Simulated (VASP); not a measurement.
Wanted: the native input for a VASP 6.6.1 run.

```yaml
Task: single point
Functional: r2SCAN
Dispersion: D3(BJ)
Potentials_or_basis: VASP PAW PBE potentials, release 64 (C, O, H)
Cutoff: 520 eV
k_mesh: 1 × 1 × 1
Occupations: fermi-dirac, width 0.05 eV
Spin: no spin polarisation
Dipole_correction: no
Further_INCAR_settings: LREAL = Auto; ALGO = Normal; EDIFF = 1e-06; NBANDS = 66
```

H4CO:

```
C O H
1.0
     8.05483    0.00000    0.00000
     0.00000    8.05483    0.00000
     0.00000    0.00000    8.05483
C O H
6 6 24
Direct
  0.33324 0.23879 0.60684
  0.48313 0.62200 0.27509
  0.92361 0.23191 0.85478
  0.46613 0.11047 0.03013
  0.86781 0.14282 0.35333
  0.09048 0.67809 0.49585
  0.43311 0.25608 0.45704
  0.34135 0.53306 0.31353
  0.78002 0.22725 0.76737
  0.56935 0.01767 0.93834
  0.72525 0.05931 0.33918
  0.05667 0.63333 0.32623
  0.19621 0.26106 0.57537
  0.46617 0.14334 0.44059
  0.33805 0.10810 0.66062
  0.39944 0.32302 0.69429
  0.44198 0.75058 0.24123
  0.36496 0.45811 0.40379
  0.60077 0.62106 0.35217
  0.50839 0.57434 0.14702
  0.93299 0.11763 0.92619
  0.79653 0.32379 0.70242
  0.04817 0.24171 0.80653
  0.91993 0.32543 0.95499
  0.41226 0.02952 0.13332
  0.66888 0.07911 0.90925
  0.52891 0.18892 0.11531
  0.37378 0.19222 0.97018
  0.84421 0.27443 0.33698
  0.73213 0.93478 0.29708
  0.90649 0.13656 0.48702
  0.96171 0.12785 0.26912
  0.98958 0.68928 0.56696
  0.16307 0.58570 0.29734
  0.17049 0.59682 0.55591
  0.15838 0.78838 0.49974
```

These files were run (other wordings do the same):

POSCAR

```
H4CO
1.0
    8.0548320000      0.0000000000      0.0000000000
    0.0000000000      8.0548320000      0.0000000000
    0.0000000000      0.0000000000      8.0548320000
C O H
6 6 24
Direct
    0.3332409664      0.2387883447      0.6068407137
    0.4831261533      0.6219993167      0.2750895363
    0.9236070970      0.2319104855      0.8547788458
    0.4661301440      0.1104678533      0.0301309822
    0.8678144994      0.1428211042      0.3533282879
    0.0904798511      0.6780898720      0.4958514343
    0.4331064881      0.2560823118      0.4570424312
    0.3413479015      0.5330589142      0.3135260922
    0.7800162685      0.2272548950      0.7673654770
    0.5693476909      0.0176664144     -0.0616648491
    0.7252541083      0.0593060166      0.3391752925
    0.0566740560      0.6333341279      0.3262265433
    0.1962052095      0.2610606900      0.5753689214
    0.4661673887      0.1433425303      0.4405926778
    0.3380455359      0.1080966059      0.6606220962
    0.3994372570      0.3230234970      0.6942913272
    0.4419831475      0.7505805211      0.2412340816
    0.3649610569      0.4581101133      0.4037948898
    0.6007698236      0.6210557837      0.3521737015
    0.5083904916      0.5743384840      0.1470173431
    0.9329927676      0.1176312554      0.9261893979
    0.7965280964      0.3237932213      0.7024230921
    1.0481658711      0.2417058481      0.8065345125
    0.9199322841      0.3254319891      0.9549919849
    0.4122618572      0.0295226517      0.1333236994
    0.6688780101      0.0791077952     -0.0907529791
    0.5289123349      0.1889176584      0.1153096675
    0.3737756418      0.1922200240     -0.0298206095
    0.8442137589      0.2744315462      0.3369778538
    0.7321319675     -0.0652155129      0.2970763388
    0.9064869385      0.1365639904      0.4870244345
    0.9617084503      0.1278487248      0.2691179655
   -0.0104161080      0.6892757043      0.5669640285
    0.1630698195      0.5856981251      0.2973370518
    0.1704939346      0.5968218828      0.5559147602
    0.1583769842      0.7883839166      0.4997373005
```

INCAR.step1

```
PREC = Accurate
ENCUT = 520
ISMEAR = -1
SIGMA = 0.05
LREAL = Auto
LASPH = T
NELM = 100
NBANDS = 66
GGA = PE
ALGO = Normal
EDIFF = 1E-4
LWAVE = T
LCHARG = F
```

INCAR.step2

```
PREC = Accurate
ENCUT = 520
EDIFF = 1E-6
ISMEAR = -1
SIGMA = 0.05
LREAL = Auto
LASPH = T
NELM = 100
ALGO = Normal
ISIF = 2
LWAVE = F
LCHARG = T
METAGGA = R2SCAN
LMIXTAU = T
IVDW = 12
VDW_S6 = 1.0
VDW_S8 = 0.78981345
VDW_A1 = 0.49484001
VDW_A2 = 5.73083694
LELF = T
LVHAR = T
NBANDS = 66
ISTART = 1
```

KPOINTS

```
Automatic mesh
0
Gamma
  1 1 1
```

Potentials or basis: VASP PAW PBE potentials, release 64 (C, O, H).

The run is started by

```sh
$ cat potpaw_PBE.64/C/POTCAR potpaw_PBE.64/O/POTCAR potpaw_PBE.64/H/POTCAR > POTCAR
$ cp INCAR.step1 INCAR
$ mpirun -np 1 vasp_gam > vasp.out
$ cp INCAR.step2 INCAR
$ mpirun -np 1 vasp_gam > vasp.out
```

Results of the run:

```yaml
Pressure: 2.0 GPa
Largest_force: 6.283 eV/Å
Band_gap_on_the_k_mesh: 4.76 eV
Dispersion_energy_per_atom: -0.013 eV
```

Caveat: the k points lie up to 0.78 Å⁻¹ apart; the atoms stand as in a frame of molecular dynamics; the PAW data sets were made with another functional, which shifts forces and pressure a little.

Run time: 3.5 min on 1 thread of Intel(R) Xeon(R) Platinum 8488C (Sapphire Rapids) (shared host), peak memory 0.53 GiB.
